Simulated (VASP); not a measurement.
# Al12Ga in VASP: notebook

Runs on Al12Ga. Level: LDA. Tasks: single point.

All numbers are computed with VASP 6.6.1; they aren't measurements. Logs are shortened: lines on timing, memory, paths and dates and some standing lists are left out, and cuts for length are marked.

## (1) The cell of the first run

The cell holds a slab with vacuum, 13 atoms: a = 5.634 Å, b = 5.634 Å, c = 21.104 Å, α = 90.00°, β = 90.00°, γ = 90.00°.

## (2) Single point, LDA, collinear spin

Input file INCAR:

```
SYSTEM = Al12Ga
PREC = Accurate ; ENCUT = 520
EDIFF = 1E-7 ; ISMEAR = 0
SIGMA = 0.1 ; LREAL = .FALSE.
LASPH = .TRUE. ; NELM = 150
ALGO = Normal ; ISIF = 2
LWAVE = .FALSE. ; LCHARG = .FALSE.
ISPIN = 2 ; MAGMOM = 0 0 0 0 0 0 0 0 0 0 0 0 1
LORBIT = 11 ; LDIPOL = .TRUE.
IDIPOL = 3 ; DIPOL = 0.5 0.5 0.304
NBANDS = 40
```

Input file KPOINTS:

```
Automatic mesh
0
G
  5 5 1
  0 0 0
```

Input file POSCAR:

```
Al12Ga
1.0
    5.6343731020      0.0000000000      0.0000000000
    0.0000000000      5.6343731020      0.0000000000
    0.0000000000      0.0000000000     21.1039189491
Al Ga
12 1
Direct
    0.2500000000      0.2500000000      0.1895382564
    0.2500000000      0.7500000000      0.1895382564
    0.7500000000      0.2500000000      0.1895382564
    0.7500000000      0.7500000000      0.1895382564
    0.0000000000      0.0000000000      0.2867506898
    0.0000000000      0.5000000000      0.2867506898
    0.5000000000      0.0000000000      0.2867506898
    0.5000000000      0.5000000000      0.2867506898
    0.2500000000      0.2500000000      0.3840006668
    0.2500000000      0.7500000000      0.3840006668
    0.7500000000      0.2500000000      0.3840006668
    0.7500000000      0.7500000000      0.3840006668
    0.4166666667      0.4166666667      0.5067266878
```

Potentials or basis: VASP PAW LDA potentials, release 64 (Al, Ga_d).

Launch:

```bash
$ cat potpaw_LDA.64/Al/POTCAR potpaw_LDA.64/Ga_d/POTCAR > POTCAR
$ mpirun -np 1 vasp_std > vasp.out
```

OUTCAR:

```text
SYSTEM = Al12Ga
   PREC = Accurate
   ENCUT = 520
   EDIFF = 1E-7
   ISMEAR = 0
   LREAL = .FALSE.
   LASPH = .TRUE.
   NELM = 150
   ISIF = 2
   ISPIN = 2
   LORBIT = 11

 ion  position               nearest neighbor table
   1  0.250  0.250  0.190-   2 2.82   3 2.82   2 2.82   3 2.82   7 2.86   8 2.86   5 2.86   6 2.86

   2  0.250  0.750  0.190-   1 2.82   4 2.82   1 2.82   4 2.82   7 2.86   8 2.86   5 2.86   6 2.86

   3  0.750  0.250  0.190-   1 2.82   4 2.82   4 2.82   1 2.82   7 2.86   8 2.86   5 2.86   6 2.86
[... 15 lines left out ...]
  11  0.750  0.250  0.384-   9 2.82  12 2.82  12 2.82   9 2.82   5 2.86   6 2.86   7 2.86   8 2.86

  12  0.750  0.750  0.384-  10 2.82  11 2.82  11 2.82  10 2.82   5 2.86   6 2.86   7 2.86   8 2.86

  13  0.417  0.417  0.507-   9 2.91

  LATTYP: Found a simple tetragonal cell.
 ALAT       =     5.6343731020
 C/A-ratio  =     3.7455664662

  Lattice vectors:

 A1 = (   5.6343731020,   0.0000000000,   0.0000000000)
 A2 = (   0.0000000000,   5.6343731020,   0.0000000000)
 A3 = (   0.0000000000,   0.0000000000,  21.1039189491)

Analysis of symmetry for initial positions (statically):
=====================================================================
 Subroutine PRICEL returns:
 Original cell was already a primitive cell.

 Routine SETGRP: Setting up the symmetry group for a
 simple tetragonal supercell.

 Subroutine GETGRP returns: Found  2 space group operations
 (whereof  2 operations were pure point group operations)
 out of a pool of 16 trial point group operations.

The static configuration has the point symmetry C_1h.

Analysis of symmetry for dynamics (positions and initial velocities):
=====================================================================
 Subroutine PRICEL returns:
 Original cell was already a primitive cell.

 Routine SETGRP: Setting up the symmetry group for a
 simple tetragonal supercell.

 Subroutine GETGRP returns: Found  2 space group operations
 (whereof  2 operations were pure point group operations)
 out of a pool of 16 trial point group operations.

The dynamic configuration has the point symmetry C_1h.

Analysis of structural, dynamic, and magnetic symmetry:
=====================================================================
 Subroutine PRICEL returns:
 Original cell was already a primitive cell.

 Routine SETGRP: Setting up the symmetry group for a
 simple tetragonal supercell.

 Subroutine GETGRP returns: Found  2 space group operations
 (whereof  2 operations were pure point group operations)
 out of a pool of 16 trial point group operations.

The overall configuration has the point symmetry C_1h.

 Subroutine INISYM returns: Found  2 space group operations
 (whereof  2 operations are pure point group operations),
 and found     1 'primitive' translations

----------------------------------------------------------------------------------------

                                     Primitive cell

  volume of cell :     669.9684

  direct lattice vectors                    reciprocal lattice vectors
     5.634373102  0.000000000  0.000000000     0.177482034  0.000000000  0.000000000
     0.000000000  5.634373102  0.000000000     0.000000000  0.177482034  0.000000000
     0.000000000  0.000000000 21.103918949     0.000000000  0.000000000  0.047384564

  length of vectors
     5.634373102  5.634373102 21.103918949     0.177482034  0.177482034  0.047384564

  position of ions in fractional coordinates (direct lattice)
     0.250000000  0.250000000  0.189538256
     0.250000000  0.750000000  0.189538256
     0.750000000  0.250000000  0.189538256
     0.750000000  0.750000000  0.189538256
     0.000000000  0.000000000  0.286750690
     0.000000000  0.500000000  0.286750690
     0.500000000  0.000000000  0.286750690
     0.500000000  0.500000000  0.286750690
[... 78 lines left out ...]
   LREAL  =      F    real-space projection
   EDIFFG = 0.1E-05   stopping-criterion for IOM
   NSW    =      0    number of steps for IOM
   IBRION =     -1    ionic relax: 0-MD 1-quasi-New 2-CG
   NFREE  =      0    steps in history (QN), initial steepest desc. (CG)
   ISIF   =      2    stress and relaxation
   ISYM   =      2    0-nonsym 1-usesym 2-fastsym
   POTIM  = 0.5000    time-step for ionic-motion
   TEBEG  =    0.0;   TEEND  =   0.0 temperature during run
   PSTRESS=    0.0 pullay stress
   NELECT =      49.0000    total number of electrons
   NUPDOWN=      -1.0000    fix difference up-down
   EMIN   =  10.00;   EMAX   =-10.00  energy-range for DOS
   EFERMI =   0.00;   METHOD = LEGACY
   ISMEAR =     0;   SIGMA  =   0.10  broadening in eV -4-tet -1-fermi 0-gaus
   EFERMI_NEDOS =   21; number of points for ismear=-14 and -15
   IALGO  =     38    algorithm
   IMIX   =      4    mixing-type and parameters
     AMIX     =   0.40;   BMIX     =  1.00
     AMIX_MAG =   1.60;   BMIX_MAG =  1.00
  volume/ion in A,a.u.               =      51.54       347.78
  Fermi-wavevector in a.u.,A,eV,Ry     =   0.684629  1.293762  6.377284  0.468717
  Thomas-Fermi vector in A             =   1.764337
   LORBIT       =     11    0 simple, 1 ext, 2 COOP (PROOUT), +10 PAW based schemes
   GGA     = CA    functional components
   LHFCALC =     F    Hartree Fock is set to
   AEXX    =    0.0000 exact exchange contribution
   IVDW    =     0    specifies the selected vdW correction
   LEPSILON=     F    determine dielectric tensor
   LRPA    =     F    only Hartree local field effects (RPA)
 spin polarized calculation
 Gauss-broadening in eV      SIGMA  =   0.10
  energy-cutoff  :      520.00
  volume of cell :      669.97
 maximum number of plane-waves:     18131
 NGX is ok and might be reduce to    42

 dipolmoment           0.000000      0.000000      0.089739 electrons x Angstroem

 number of electron      49.0000003 magnetization       0.0010477

 number of electron      49.0000003 magnetization      -0.0000090

 dipolmoment           0.000000      0.000000     -0.102867 electrons x Angstroem

 Free energy of the ion-electron system (eV)
  ---------------------------------------------------
  ext. energy  EPLUGINS =         0.00000000
  ---------------------------------------------------
  free energy    TOTEN  =       -48.91464213 eV

  energy without entropy =      -48.89949220  energy(sigma->0) =      -48.90706717

 E-fermi :  -0.3565     XC(G=0):  -4.4873

 val. band max:       -0.4325617187   @ k =   0.0000   0.0000   0.0000
 cond. band min:      -0.3237047125   @ k =   0.4000   0.4000   0.0000
 fundamental gap:      0.1088570062
 Fermi energy:        -0.3564500799

 spin component 1

 k-point     1 :       0.0000    0.0000    0.0000
  band No.  band energies     occupation
      1     -15.6783      1.00000
      2     -15.6778      1.00000
      3     -15.6417      1.00000
      4     -15.6371      1.00000
      5     -15.6301      1.00000
      6     -10.7790      1.00000
[... 340 lines left out ...]
     35       2.4227      0.00000
     36       2.5404      0.00000
 Fermi energy:        -0.3564500799

 spin component 2

 k-point     1 :       0.0000    0.0000    0.0000
  band No.  band energies     occupation
      1     -15.6783      1.00000
      2     -15.6778      1.00000
      3     -15.6417      1.00000
      4     -15.6371      1.00000
      5     -15.6301      1.00000
      6     -10.7790      1.00000
[... 340 lines left out ...]
     35       2.4227      0.00000
     36       2.5404      0.00000
 [bands above 36 left out]

------------------------ aborting loop because EDIFF is reached ----------------------------------------

 vacuum level on the upper side and lower side of the slab       (xc-potential included)        -0.397         0.205

  FORCE on cell =-STRESS in cart. coord.  units (eV):
  Direction    XX          YY          ZZ          XY          YZ          ZX
  --------------------------------------------------------------------------------------
  -------------------------------------------------------------------------------------
  Total       -8.5608234     -8.5608234     -2.9906271      0.0253823      0.2729354      0.2729354
  in kB      -20.4725436    -20.4725436     -7.1518522      0.0606997      0.6527038      0.6527038
  external PRESSURE =     -16.0323131 kB  Pullay stress =       0.0000000 kB

 VOLUME and BASIS-vectors are now :
 -----------------------------------------------------------------------------
  energy-cutoff  :      520.00
  volume of cell :      669.97
      direct lattice vectors                 reciprocal lattice vectors
     5.634373102  0.000000000  0.000000000     0.177482034  0.000000000  0.000000000
     0.000000000  5.634373102  0.000000000     0.000000000  0.177482034  0.000000000
     0.000000000  0.000000000 21.103918949     0.000000000  0.000000000  0.047384564

 POSITION                                       TOTAL-FORCE (eV/Angst)
 -----------------------------------------------------------------------------------
      1.40859      1.40859      4.00000        -0.002213     -0.002213     -0.014362
      1.40859      4.22578      4.00000         0.069166      0.008887     -0.010840
      4.22578      1.40859      4.00000         0.008887      0.069166     -0.010840
      4.22578      4.22578      4.00000        -0.063488     -0.063488      0.005223
      0.00000      0.00000      6.05156         0.035219      0.035219      0.039653
      0.00000      2.81719      6.05156        -0.010978     -0.031259      0.081143
      2.81719      0.00000      6.05156        -0.031259     -0.010978      0.081143
      2.81719      2.81719      6.05156        -0.009268     -0.009268      0.007744
      1.40859      1.40859      8.10392        -0.002162     -0.002162      0.154064
      1.40859      4.22578      8.10392         0.052922     -0.084160      0.253264
      4.22578      1.40859      8.10392        -0.084160      0.052922      0.253264
      4.22578      4.22578      8.10392        -0.074867     -0.074867      0.192798
      2.34766      2.34766     10.69392         0.112201      0.112201     -1.032254
 -----------------------------------------------------------------------------------
    total drift:                                0.000063      0.000063      0.001160

  FREE ENERGIE OF THE ION-ELECTRON SYSTEM (eV)
  ---------------------------------------------------
  free  energy   TOTEN  =       -48.9146421280 eV

  energy  without entropy=      -48.8994922037  energy(sigma->0) =      -48.90706717

 vacuum level on the upper side and lower side of the slab         3.462         4.079

 total charge

# of ion       s       p       d       tot
------------------------------------------
    1        0.484   0.302   0.000   0.787
    2        0.484   0.303   0.000   0.787
    3        0.484   0.303   0.000   0.787
    4        0.484   0.302   0.000   0.786
    5        0.445   0.348   0.000   0.793
    6        0.441   0.356   0.000   0.797
    7        0.441   0.356   0.000   0.797
    8        0.442   0.356   0.000   0.797
    9        0.467   0.322   0.000   0.790
   10        0.471   0.312   0.000   0.783
   11        0.471   0.312   0.000   0.783
   12        0.475   0.307   0.000   0.782
   13        1.188   0.291   9.922  11.401
--------------------------------------------------
tot          6.778   4.170   9.922  20.870

 magnetization (x)

# of ion       s       p       d       tot
------------------------------------------
    1       -0.000  -0.000   0.000  -0.000
    2       -0.000  -0.000   0.000  -0.000
    3       -0.000  -0.000   0.000  -0.000
    4       -0.000  -0.000   0.000  -0.000
    5       -0.000   0.000   0.000  -0.000
    6       -0.000   0.000   0.000   0.000
    7       -0.000   0.000   0.000   0.000
    8        0.000  -0.000   0.000   0.000
    9        0.000   0.000   0.000   0.000
   10        0.000   0.000   0.000   0.000
   11        0.000   0.000   0.000   0.000
   12        0.000  -0.000   0.000   0.000
   13       -0.000   0.000  -0.000   0.000
--------------------------------------------------
tot         -0.000  -0.000  -0.000  -0.000
```

Run time: 9.2 min. Hardware: 1 thread of Intel Xeon 6975P-C (Granite Rapids), shared host; peak memory 0.72 GiB.

What came out:

* Free energy: -48.9146 eV
* Largest force: 1.044 eV/Å
* Net moment: 0.00 μB per cell
* Valence electrons inside the program's atomic spheres: Al 0.79, 0.80, 0.78 (each value once); Ga 11.40

Forces in eV/Å, atoms in the order of the input:
```
Al  -0.002 -0.002 -0.014
Al   0.069  0.009 -0.011
Al   0.009  0.069 -0.011
Al  -0.063 -0.063  0.005
Al   0.035  0.035  0.040
Al  -0.011 -0.031  0.081
Al  -0.031 -0.011  0.081
Al  -0.009 -0.009  0.008
Al  -0.002 -0.002  0.154
Al   0.053 -0.084  0.253
Al  -0.084  0.053  0.253
Al  -0.075 -0.075  0.193
Ga   0.112  0.112 -1.032
```

## (3) Single point, LDA, collinear spin

Input file INCAR:

```
PREC = Accurate
ENCUT = 520
EDIFF = 1E-6
ISMEAR = 0
SIGMA = 0.1
LREAL = False
LASPH = True
NELM = 150
ALGO = Normal
ISIF = 2
LWAVE = False
LCHARG = False
ISPIN = 2
MAGMOM = 0 0 0 0 0 0 0 0 0 0 0 0 1
LORBIT = 11
LDIPOL = True
IDIPOL = 3
DIPOL = 0.5 0.5 0.307
NBANDS = 40
```

Input file KPOINTS:

```
regular mesh
0
Gamma
  5 5 1
```

POSCAR, as its differences from that of step 2:

```diff
@@ -20,2 +20,2 @@
     0.7500000000      0.7500000000      0.3840006668
-    0.4166666667      0.4166666667      0.5067266878
+    0.4166666667      0.4166666667      0.5493727955
```

Potentials or basis: VASP PAW LDA potentials, release 64 (Al, Ga_d).

Launch:

```bash
$ cat potpaw_LDA.64/Al/POTCAR potpaw_LDA.64/Ga_d/POTCAR > POTCAR
$ mpirun -np 1 vasp_std > vasp.out
```

Run time: 27 min. Hardware: 1 thread of Oxide Virtual Turin-like, shared host; peak memory 0.68 GiB.

Results (log left out):

```
Free energy                                           : -47.7608 eV
Largest force                                         : 1.248 eV/Å
Net moment                                            : 0.00 μB per cell
Valence electrons inside the program's atomic spheres : Al 0.79, 0.80, 0.78 (each value once); Ga 11.35
```

Forces in eV/Å, atoms in the order of the input:
```
Al   0.037  0.037  0.006
Al   0.062 -0.036  0.023
Al  -0.036  0.062  0.023
Al  -0.062 -0.062  0.042
Al   0.019  0.019  0.027
Al   0.017 -0.018  0.067
Al  -0.018  0.017  0.067
Al  -0.019 -0.019  0.062
Al   0.066  0.066  0.342
Al   0.037 -0.064  0.222
Al  -0.064  0.037  0.222
Al  -0.036 -0.036  0.146
Ga  -0.001 -0.001 -1.248
```

Levels at points of the mesh, in eV from the Fermi level:
Spin up:
| k point | band 22 | band 23 | band 24 | band 25 | band 26 | band 27 |
| --- | --- | --- | --- | --- | --- | --- |
| (0.00, 0.00, 0.00) | -0.89 | -0.79 | -0.41 | -0.19 | -0.10 | -0.05 |
Spin down:
```
           k point  band 22  band 23  band 24  band 25  band 26  band 27
(0.00, 0.00, 0.00)    -0.89    -0.79    -0.41    -0.19    -0.10    -0.05
```
